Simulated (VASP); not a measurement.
A run of VASP 6.6.1:

The input POSCAR:

```
V
1.0
    2.5868150921      0.0000000000      0.0000000000
   -1.2934075460      2.2402475846      0.0000000000
    0.0000000000      0.0000000000      4.6916348032
V
2
Direct
    0.3333333333      0.6666666667      0.2500000000
    0.6666666667      0.3333333333      0.7500000000
```

Contents of INCAR.step1:

```
SYSTEM = V
  ALGO = Normal
  EDIFF = 1E-4
  ENCUT = 520
  GGA = PE
  ISMEAR = -1
  ISPIN = 2
  LASPH = .TRUE.
  LCHARG = .FALSE.
  LMAXMIX = 4
  LREAL = .FALSE.
  LWAVE = .TRUE.
  MAGMOM = 2 2
  NBANDS = 24
  NELM = 150
  PREC = Accurate
  SIGMA = 0.05
```

Contents of INCAR.step2:

```
SYSTEM = V
  ALGO = Normal
  EDIFF = 1E-6
  ENCUT = 520
  ISIF = 2
  ISMEAR = -1
  ISPIN = 2
  ISTART = 1
  LASPH = .TRUE.
  LCHARG = .TRUE.
  LELF = .TRUE.
  LMAXMIX = 4
  LMIXTAU = .TRUE.
  LORBIT = 11
  LREAL = .FALSE.
  LVHAR = .TRUE.
  LWAVE = .FALSE.
  MAGMOM = 2 2
  METAGGA = R2SCAN
  NBANDS = 24
  NELM = 150
  PREC = Accurate
  SIGMA = 0.05
```

File KPOINTS:

```
k-points
0
G
  12 12 6
  0 0 0
```

Potentials or basis: VASP PAW PBE potentials, release 64 (V_sv).

The run is started by

```sh
$ cat potpaw_PBE.64/V_sv/POTCAR > POTCAR
$ cp INCAR.step1 INCAR
$ mpirun -np 1 vasp_std > vasp.out
$ cp INCAR.step2 INCAR
$ mpirun -np 1 vasp_std > vasp.out
```

Hardware: 1 thread of Intel(R) Xeon(R) Platinum 8259CL CPU @ 2.50GHz (Skylake/Cascade Lake), with other jobs on the host.

Task: Estimate the wall time of this run.

Result: Run time: 4.8 min on 1 thread of Intel(R) Xeon(R) Platinum 8259CL CPU @ 2.50GHz (Skylake/Cascade Lake) (shared host), peak memory 0.2 GiB. Counts: k points 76.
